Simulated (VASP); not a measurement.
# LiNbO3 (R3) in VASP: further runs, part 2 of 2

VASP 6.6.1. The steps go on from the part before.

## (4) Single point, PBE (the distance across one plane changed)

INCAR

```
SYSTEM = LiNbO3
PREC = Accurate
ENCUT = 520
EDIFF = 1E-6
ISMEAR = 0
SIGMA = 0.05
LREAL = Auto
LASPH = .True.
NELM = 100
ALGO = Normal
ISIF = 2
LWAVE = .False.
LCHARG = .True.
GGA = PE
LELF = .True.
LVHAR = .True.
ISYM = 0
NBANDS = 84
LUSENCCL = .False.
```

KPOINTS

```
Automatic mesh
0
Gamma
  5 5 3
  0 0 0
```

POSCAR

```
LiNbO3
1.0
   -5.1896854048      0.0000000000      0.0000000000
   -2.5948427024     -4.4943993982      0.0000000000
   -2.5948427024     -1.4981331327     12.3443622691
Li Nb O
4 4 12
Direct
    0.4097951334      0.4097951334      0.4729145997
    0.8692908134      0.8692908134      0.0944275598
    0.1395429734      0.1395429734      0.2836710797
    0.6800472935      0.6800472935      0.6621581196
    0.5162288148      0.5162288148      0.1536135556
    1.0567331348      1.0567331348      0.5321005955
    0.3269852949      0.3269852949      0.7213441154
    0.7864809748      0.7864809748      0.3428570755
    0.3277289194      0.6908283972      0.6033917308
    0.7872245993      0.1503240771      0.2249046909
    0.0803509527      0.3277289194      0.6033917308
    0.5398466326      0.7872245993      0.2249046909
    0.6908283972      0.0803509527      0.6033917308
    0.1503240771      0.5398466326      0.2249046909
    0.5169724393      0.2695944726      0.0356611710
    0.0574767593      0.8100987926      0.4141482109
    0.2695944726      0.8800719171      0.0356611710
    0.8100987926      0.4205762371      0.4141482109
    0.8800719171      0.5169724393      0.0356611710
    0.4205762371      0.0574767593      0.4141482109
```

Command:

```console
cat potpaw_PBE.64/Li_sv/POTCAR potpaw_PBE.64/Nb_sv/POTCAR potpaw_PBE.64/O/POTCAR > POTCAR
mpirun -np 1 vasp_std > vasp.out
```

It used 410 s of CPU time on 1 × NVIDIA H100 80GB with 1 thread of AMD EPYC 7R13 Processor (Zen 3) (shared host).

Results (log left out):

```yaml
Free_energy: -142.3460 eV
Largest_force: 3.953 eV/Å
Band_gap_on_the_k_mesh: zero (bands 68 and 69 overlap by 0.10 eV)
```

Forces in eV/Å, atoms in the order of the input:
```
Li   0.000  0.000 -0.472
Li   0.001  0.000 -0.206
Li   0.002  0.001 -0.506
Li   0.000  0.000 -0.953
Nb   0.000  0.000 -2.876
Nb   0.000 -0.001 -3.953
Nb   0.000  0.000 -2.394
Nb  -0.001 -0.001 -3.157
O    0.031  1.479  2.330
O   -0.169  1.004  1.234
O   -1.299 -0.715  2.327
O   -0.785 -0.649  1.233
O    1.265 -0.767  2.331
O    0.953 -0.351  1.234
O   -0.491 -0.985  0.058
O   -0.717 -0.292  1.218
O   -0.608  0.918  0.057
O    0.105  0.769  1.219
O    1.099  0.069  0.056
O    0.614 -0.479  1.220
```

Levels at points of the mesh, in eV from the Fermi level:
```csv
k point,band 66,band 67,band 68,band 69,band 70,band 71
"(0.00, 0.00, 0.00)",-0.45,-0.26,-0.11,-0.11,0.33,0.33
```

Caveat: the cell differs from its parent crystal (the distance across one plane changed); the cutoff is under 1.25 times the usual one of these potentials, so pressure, stress and relaxed cells hold a basis-set (Pulay) error; forces of over 1 eV/Å act on the atoms, so gaps and moduli don't describe the material at rest.

## (5) Single point, PBE (the distance across one plane changed)

INCAR

```
SYSTEM = LiNbO3
PREC     = Accurate       ! precision mode
ENCUT    = 520            ! plane-wave cutoff, eV
EDIFF    = 1E-7           ! SCF threshold, eV
ISMEAR   = 0              ! smearing method
SIGMA    = 0.05           ! smearing width, eV
LREAL    = Auto         
LASPH    = .True.         ! aspherical terms in the spheres
NELM     = 100            ! most SCF steps
ALGO     = Normal         ! electronic algorithm
ISIF     = 2              ! what is computed and relaxed
LWAVE    = .False.        ! write WAVECAR
LCHARG   = .False.        ! write CHGCAR
GGA      = PE             ! functional
ISYM     = 0            
NBANDS   = 84             ! bands
LUSENCCL = .False.
```

KPOINTS

```
regular mesh
0
Gamma
  5 5 3
  0 0 0
```

POSCAR

```
LiNbO3
1.0
   -5.1896854048      0.0000000000      0.0000000000
   -2.5948427024     -4.4943993982      0.0000000000
   -2.5948427024     -1.4981331327     13.8443622691
Li Nb O
4 4 12
Direct
    0.4268748151      0.4268748151      0.4216755548
    0.8727011388      0.8727011388      0.0841965837
    0.1497879769      0.1497879769      0.2529360692
    0.7039616532      0.7039616532      0.5904150404
    0.5217766888      0.5217766888      0.1369699335
    1.0759503651      1.0759503651      0.4744489046
    0.3530372033      0.3530372033      0.6431883902
    0.7988635270      0.7988635270      0.3057094191
    0.3495208849      0.7126203627      0.5380158342
    0.7953472086      0.1584466864      0.2005368631
    0.1021429182      0.3495208849      0.5380158342
    0.5479692419      0.7953472086      0.2005368631
    0.7126203627      0.1021429182      0.5380158342
    0.1584466864      0.5479692419      0.2005368631
    0.5182603705      0.2708824038      0.0317973775
    0.0724340467      0.8250560800      0.3692763487
    0.2708824038      0.8813598483      0.0317973775
    0.8250560800      0.4355335245      0.3692763487
    0.8813598483      0.5182603705      0.0317973775
    0.4355335245      0.0724340467      0.3692763487
```

Potentials or basis: VASP PAW PBE potentials, release 64 (Li_sv, Nb_sv, O).

Command:

```console
cat potpaw_PBE.64/Li_sv/POTCAR potpaw_PBE.64/Nb_sv/POTCAR potpaw_PBE.64/O/POTCAR > POTCAR
mpirun -np 1 vasp_std > vasp.out
```

OUTCAR:

```text
SYSTEM = LiNbO3
   PREC = Accurate
   ENCUT = 520
   EDIFF = 1E-7
   ISMEAR = 0
   LREAL = Auto
   LASPH = .True.
   NELM = 100
   ISIF = 2
   GGA = PE
   ISYM = 0

 ion  position               nearest neighbor table
   1  0.427  0.427  0.422-  18 2.08  16 2.08  20 2.08   9 2.27  13 2.27  11 2.27
   2  0.873  0.873  0.084-  19 2.08  15 2.08  17 2.08  10 2.27  14 2.27  12 2.27
   3  0.150  0.150  0.253-  10 2.08  12 2.08  14 2.08  18 2.27  20 2.27  16 2.27
   4  0.704  0.704  0.590-  11 2.08  13 2.08   9 2.08
   5  0.522  0.522  0.137-  14 1.88  10 1.88  12 1.88  15 2.16  17 2.16  19 2.16
   6  0.076  0.076  0.474-  13 1.88   9 1.88  11 1.88  16 2.16  20 2.16  18 2.16
   7  0.353  0.353  0.643-   9 2.16  13 2.16  11 2.16
   8  0.799  0.799  0.306-  16 1.88  20 1.88  18 1.88  10 2.16  14 2.16  12 2.16
   9  0.350  0.713  0.538-   6 1.88   4 2.08   7 2.16   1 2.27
  10  0.795  0.158  0.201-   5 1.88   3 2.08   8 2.16   2 2.27
  11  0.102  0.350  0.538-   6 1.88   4 2.08   7 2.16   1 2.27
  12  0.548  0.795  0.201-   5 1.88   3 2.08   8 2.16   2 2.27
  13  0.713  0.102  0.538-   6 1.88   4 2.08   7 2.16   1 2.27
  14  0.158  0.548  0.201-   5 1.88   3 2.08   8 2.16   2 2.27
  15  0.518  0.271  0.032-   2 2.08   5 2.16
  16  0.072  0.825  0.369-   8 1.88   1 2.08   6 2.16   3 2.27
  17  0.271  0.881  0.032-   2 2.08   5 2.16
  18  0.825  0.436  0.369-   8 1.88   1 2.08   6 2.16   3 2.27
  19  0.881  0.518  0.032-   2 2.08   5 2.16
  20  0.436  0.072  0.369-   8 1.88   1 2.08   6 2.16   3 2.27

IMPORTANT INFORMATION: All symmetrisations will be switched off!
NOSYMM: (Re-)initialisation of all symmetry stuff for point group C_1.

----------------------------------------------------------------------------------------

                                     Primitive cell

  volume of cell :     322.9131

  direct lattice vectors                    reciprocal lattice vectors
    -5.189685405  0.000000000  0.000000000    -0.192689907  0.111249570 -0.024077189
    -2.594842702 -4.494399398  0.000000000    -0.000000000 -0.222499140 -0.024077189
    -2.594842702 -1.498133133 13.844362269     0.000000000  0.000000000  0.072231568

  length of vectors
     5.189685405  5.189685405 14.164885392     0.223798075  0.223798075  0.072231568

  position of ions in fractional coordinates (direct lattice)
     0.426874815  0.426874815  0.421675555
     0.872701139  0.872701139  0.084196584
     0.149787977  0.149787977  0.252936069
     0.703961653  0.703961653  0.590415040
     0.521776689  0.521776689  0.136969933
     0.075950365  0.075950365  0.474448905
[... 12 lines left out ...]
     0.881359848  0.518260371  0.031797377
     0.435533525  0.072434047  0.369276349

  ion indices of the primitive-cell ions
   primitive index   ion index
                 1           1
                 2           2
                 3           3
                 4           4
                 5           5
                 6           6
[... 12 lines left out ...]
                19          19
                20          20

----------------------------------------------------------------------------------------

 KPOINTS: regular mesh

Automatic generation of k-mesh.
 Grid dimensions read from file:
 generate k-points for:    5    5    3

 Generating k-lattice:

[... 43 lines left out ...]
  0.000000  0.200000  0.000000      2.000000
  0.200000  0.200000  0.000000      2.000000
  0.400000  0.200000  0.000000      2.000000
[... 16 lines left out ...]
 -0.200000  0.200000  0.333333      2.000000
  0.000000  0.400000  0.333333      2.000000
 [... further k-points ...]
   k-points           NKPTS =     38   k-points in BZ     NKDIM =     38   number of bands    NBANDS=     84
   number of dos      NEDOS =    301   number of ions     NIONS =     20
   total plane-waves  NPLWV = 172800
   dimension x,y,z NGX =    40 NGY =   40 NGZ =  108
   dimension x,y,z NGXF=    80 NGYF=   80 NGZF=  216
   ions per type =               4   4  12
   NGX,Y,Z   is equivalent  to a cutoff of  12.81, 12.81, 12.68 a.u.
   NGXF,Y,Z  is equivalent  to a cutoff of  25.63, 25.63, 25.35 a.u.
 SYSTEM =  LiNbO3
   PREC   = accura    normal or accurate (medium, high low for compatibility)
   ISTART =      0    job   : 0-new  1-cont  2-samecut
   ICHARG =      2    charge: 1-file 2-atom 10-const
   ISPIN  =      1    spin polarized calculation?
   LNONCOLLINEAR =      F non collinear calculations
   LSORBIT =      F    spin-orbit coupling
   LASPH  =      T    aspherical Exc in radial PAW
   ENCUT  =  520.0 eV  38.22 Ry    6.18 a.u.   9.65  9.65 26.34*2*pi/ulx,y,z
   NELM   =    100;   NELMIN=  2; NELMDL= -5     # of ELM steps
   EDIFF  = 0.1E-06   stopping-criterion for ELM
   LREAL  =      T    real-space projection
   EDIFFG = 0.1E-05   stopping-criterion for IOM
   NSW    =      0    number of steps for IOM
   IBRION =     -1    ionic relax: 0-MD 1-quasi-New 2-CG
   NFREE  =      0    steps in history (QN), initial steepest desc. (CG)
   ISIF   =      2    stress and relaxation
   ISYM   =      0    0-nonsym 1-usesym 2-fastsym
   POTIM  = 0.5000    time-step for ionic-motion
   TEBEG  =    0.0;   TEEND  =   0.0 temperature during run
   PSTRESS=    0.0 pullay stress
   NELECT =     136.0000    total number of electrons
   NUPDOWN=      -1.0000    fix difference up-down
   EMIN   =  10.00;   EMAX   =-10.00  energy-range for DOS
   EFERMI =   0.00;   METHOD = LEGACY
   ISMEAR =     0;   SIGMA  =   0.05  broadening in eV -4-tet -1-fermi 0-gaus
   EFERMI_NEDOS =   21; number of points for ismear=-14 and -15
   IALGO  =     38    algorithm
   IMIX   =      4    mixing-type and parameters
     AMIX     =   0.40;   BMIX     =  1.00
     AMIX_MAG =   1.60;   BMIX_MAG =  1.00
  volume/ion in A,a.u.               =      16.15       108.96
  Fermi-wavevector in a.u.,A,eV,Ry     =   1.227136  2.318950 20.488496  1.505862
  Thomas-Fermi vector in A             =   2.362110
   LORBIT       =      0    0 simple, 1 ext, 2 COOP (PROOUT), +10 PAW based schemes
   GGA     = PE    functional components
   LHFCALC =     F    Hartree Fock is set to
   AEXX    =    0.0000 exact exchange contribution
   IVDW    =     0    specifies the selected vdW correction
   LEPSILON=     F    determine dielectric tensor
   LRPA    =     F    only Hartree local field effects (RPA)
 non-spin polarized calculation
 Gauss-broadening in eV      SIGMA  =   0.05
  energy-cutoff  :      520.00
  volume of cell :      322.91
 maximum number of plane-waves:      8751
   NGX = 19   NGY = 19   NGZ = 53

 number of electron     135.9999999 magnetization

 Free energy of the ion-electron system (eV)
  ---------------------------------------------------
  ext. energy  EPLUGINS =         0.00000000
  ---------------------------------------------------
  free energy    TOTEN  =      -141.40357294 eV

  energy without entropy =     -141.36307852  energy(sigma->0) =     -141.38332573

 E-fermi :   1.5943     XC(G=0):  -8.2976

 val. band max:        1.5940962495   @ k =   0.2000   0.2000   0.0000
 cond. band min:       1.5946674503   @ k =   0.2000  -0.2000   0.3333
 fundamental gap:      0.0005712008
 Fermi energy:         1.5942905850

 k-point     1 :       0.0000    0.0000    0.0000
  band No.  band energies     occupation
      1     -54.8665      2.00000
      2     -54.7946      2.00000
      3     -54.0071      2.00000
      4     -52.8904      2.00000
      5     -44.3571      2.00000
      6     -43.1109      2.00000
[... 1981 lines left out ...]
     79       4.8456      0.00000
     80       4.8868      0.00000

 [... further k-points ...]

 [bands above 80 left out]

------------------------ aborting loop because EDIFF is reached ----------------------------------------

  FORCE on cell =-STRESS in cart. coord.  units (eV):
  Direction    XX          YY          ZZ          XY          YZ          ZX
  --------------------------------------------------------------------------------------
  -------------------------------------------------------------------------------------
  Total       -4.8770023     -4.8716940     -9.4621218     -0.0061612      0.0044106      0.0055544
  in kB      -24.1979121    -24.1715739    -46.9476076     -0.0305696      0.0218837      0.0275589
  external PRESSURE =     -31.7723646 kB  Pullay stress =       0.0000000 kB

 VOLUME and BASIS-vectors are now :
 -----------------------------------------------------------------------------
  energy-cutoff  :      520.00
  volume of cell :      322.91
      direct lattice vectors                 reciprocal lattice vectors
    -5.189685405  0.000000000  0.000000000    -0.192689907  0.111249570 -0.024077189
    -2.594842702 -4.494399398  0.000000000    -0.000000000 -0.222499140 -0.024077189
    -2.594842702 -1.498133133 13.844362269     0.000000000  0.000000000  0.072231568

 POSITION                                       TOTAL-FORCE (eV/Angst)
 -----------------------------------------------------------------------------------
     -4.41720     -2.55027      5.83783        -0.000987     -0.000947     -0.472317
     -7.01204     -4.04841      1.16565         0.000803     -0.000379     -0.268508
     -1.82236     -1.05214      3.50174         0.000843     -0.000131     -0.500937
     -7.01204     -4.04841      8.17392        -0.000538     -0.001209     -0.912536
     -4.41720     -2.55027      1.89626        -0.000687     -0.000060     -2.954922
     -1.82236     -1.05214      6.56844         0.000510     -0.000423     -3.844800
[... 12 lines left out ...]
     -6.00129     -2.37691      0.44021         1.270830      0.070853      0.379416
     -3.40645     -0.87877      5.11240         0.629020     -0.476781      1.212554
 -----------------------------------------------------------------------------------
    total drift:                                0.001171      0.010102      0.003570

  FREE ENERGIE OF THE ION-ELECTRON SYSTEM (eV)
  ---------------------------------------------------
  free  energy   TOTEN  =      -141.4035729374 eV

  energy  without entropy=     -141.3630785238  energy(sigma->0) =     -141.38332573
```

It took 8.3 min on 1 × NVIDIA H100 80GB with 1 thread of AMD EPYC 7R13 (Zen 3), shared host; peak memory 1.8 GiB.

What came out:

```yaml
Free_energy: -141.4036 eV
Largest_force: 3.845 eV/Å
Band_gap_on_the_k_mesh: zero (bands 68 and 69 overlap by 0.10 eV)
```

Forces on the atoms (eV/Å):
```
Li  -0.001 -0.001 -0.472
Li   0.001  0.000 -0.269
Li   0.001  0.000 -0.501
Li  -0.001 -0.001 -0.913
Nb  -0.001  0.000 -2.955
Nb   0.001  0.000 -3.845
Nb   0.000  0.000 -3.092
Nb   0.000 -0.001 -3.160
O    0.000  1.497  2.215
O   -0.187  1.053  1.263
O   -1.298 -0.749  2.216
O   -0.819 -0.689  1.263
O    1.297 -0.748  2.215
O    1.005 -0.364  1.263
O   -0.571 -1.132  0.378
O   -0.726 -0.306  1.212
O   -0.696  1.064  0.380
O    0.096  0.783  1.211
O    1.271  0.071  0.379
O    0.629 -0.477  1.213
```

Levels at points of the mesh, in eV from the Fermi level:
| k point | band 64 | band 65 | band 66 | band 67 | band 68 | band 69 | band 70 | band 71 | band 72 | band 73 |
| --- | --- | --- | --- | --- | --- | --- | --- | --- | --- | --- |
| (0.00, 0.00, 0.00) | -0.50 | -0.44 | -0.33 | -0.33 | -0.10 | -0.10 | 0.33 | 0.33 | 0.41 | 1.03 |

Caveat: the cell differs from its parent crystal (the distance across one plane changed); the cutoff is under 1.25 times the usual one of these potentials, so pressure, stress and relaxed cells hold a basis-set (Pulay) error; forces of over 1 eV/Å act on the atoms, so gaps and moduli don't describe the material at rest.

## (6) Single point, PBE (the distance across one plane changed)

INCAR: that of step 5 with these lines changed.

```diff
@@ -8,3 +8,3 @@
 LASPH    = .True.         ! aspherical terms in the spheres
-NELM     = 100            ! most SCF steps
+NELM     = 60             ! most SCF steps
 ALGO     = Normal         ! electronic algorithm
@@ -14,4 +14,4 @@
 GGA      = PE             ! functional
+NBANDS   = 84             ! bands
 ISYM     = 0            
-NBANDS   = 84             ! bands
 LUSENCCL = .False.
```

KPOINTS is that of step 5.

POSCAR

```
LiNbO3
1.0
   -5.1896854048      0.0000000000      0.0000000000
   -2.5948427024     -4.4943993982      0.0000000000
   -2.5948427024     -1.4981331327      9.8443622691
Li Nb O
4 4 12
Direct
    0.3697625250      0.3697625250      0.5930124249
    0.8612974431      0.8612974431      0.1184076707
    0.1155299841      0.1155299841      0.3557100478
    0.6239950660      0.6239950660      0.8303148020
    0.5032253014      0.5032253014      0.1926240957
    1.0116903834      1.0116903834      0.6672288498
    0.2659229244      0.2659229244      0.9045312269
    0.7574578424      0.7574578424      0.4299264727
    0.2766513149      0.6397507927      0.7566245443
    0.7681862329      0.1312857107      0.2820197901
    0.0292733482      0.2766513149      0.7566245443
    0.5208082662      0.7681862329      0.2820197901
    0.6397507927      0.0292733482      0.7566245443
    0.1312857107      0.5208082662      0.2820197901
    0.5139536920      0.2665757253      0.0447174130
    0.0224187739      0.7750408072      0.5193221672
    0.2665757253      0.8770531698      0.0447174130
    0.7750408072      0.3855182517      0.5193221672
    0.8770531698      0.5139536920      0.0447174130
    0.3855182517      0.0224187739      0.5193221672
```

Potentials or basis: VASP PAW PBE potentials, release 64 (Li_sv, Nb_sv, O).

Command:

```console
cat potpaw_PBE.64/Li_sv/POTCAR potpaw_PBE.64/Nb_sv/POTCAR potpaw_PBE.64/O/POTCAR > POTCAR
mpirun -np 1 vasp_std > vasp.out
```

Run time: 5.8 min. Hardware: 1 × NVIDIA H100 80GB with 1 thread of AMD EPYC 7R13 (Zen 3), shared host; peak memory 1.6 GiB.

The run converged. Its results:

- Free energy: -156.9933 eV
- Largest force: 7.611 eV/Å
- Band gap on the k mesh: 1.40 eV (least direct gap 1.41 eV)

Forces in eV/Å, atoms in the order of the input:
```
Li   0.001  0.001 -0.250
Li   0.000  0.000 -0.203
Li  -0.002 -0.001 -0.350
Li   0.001  0.001  0.450
Nb  -0.002  0.000 -2.299
Nb   0.000  0.000 -1.549
Nb   0.000  0.000  7.611
Nb   0.000  0.000 -1.778
O   -0.096  0.674  1.108
O   -0.042  0.470  0.636
O   -0.540 -0.421  1.109
O   -0.383 -0.273  0.638
O    0.631 -0.254  1.105
O    0.430 -0.194  0.638
O    1.952  0.238 -2.972
O   -0.417 -0.195  0.684
O   -0.768 -1.811 -2.972
O    0.042  0.455  0.683
O   -1.181  1.576 -2.972
O    0.372 -0.265  0.684
```

Levels at points of the mesh, in eV from the valence-band top:
```tsv
k point	band 66	band 67	band 68	band 69	band 70	band 71
(0.00, 0.00, 0.00)	-0.98	-0.01	-0.01	1.40	1.40	1.94
```

Caveat: the cell differs from its parent crystal (the distance across one plane changed); the cutoff is under 1.25 times the usual one of these potentials, so pressure, stress and relaxed cells hold a basis-set (Pulay) error; an odd mesh through Γ misses points on the zone boundary, where band edges can lie; forces of over 1 eV/Å act on the atoms, so gaps and moduli don't describe the material at rest.

## (7) The runs side by side

```tsv
cell	gap on the mesh (eV)	largest force (eV/Å)
a = 5.190, b = 5.190, c = 11.251 Å, angles 76.7, 76.7, 60.0°, 20 atoms	none	3.66
a = 5.190, b = 5.190, c = 11.733 Å, angles 77.2, 77.2, 60.0°, 20 atoms	none	3.93
a = 5.190, b = 5.190, c = 12.703 Å, angles 78.2, 78.2, 60.0°, 20 atoms	none	3.95
a = 5.190, b = 5.190, c = 14.165 Å, angles 79.4, 79.4, 60.0°, 20 atoms	none	3.84
a = 5.190, b = 5.190, c = 10.290 Å, angles 75.4, 75.4, 60.0°, 20 atoms	1.40	7.61
```

Alike in all rows: task single point; level PBE; potentials or basis VASP PAW PBE potentials, release 64 (Li_sv, Nb_sv, O); no spin polarisation; k mesh 5 × 5 × 3; cutoff (eV) 520; smearing gaussian 0.05 eV.

Caveats: the cutoff is under 1.25 times the usual one of these potentials, so pressure, stress and relaxed cells hold a basis-set (Pulay) error; forces of over 1 eV/Å act on the atoms, so gaps and moduli don't describe the material at rest; an odd mesh through Γ misses points on the zone boundary, where band edges can lie (at least some runs).

Absolute energies hang on the potentials; compare differences alone.
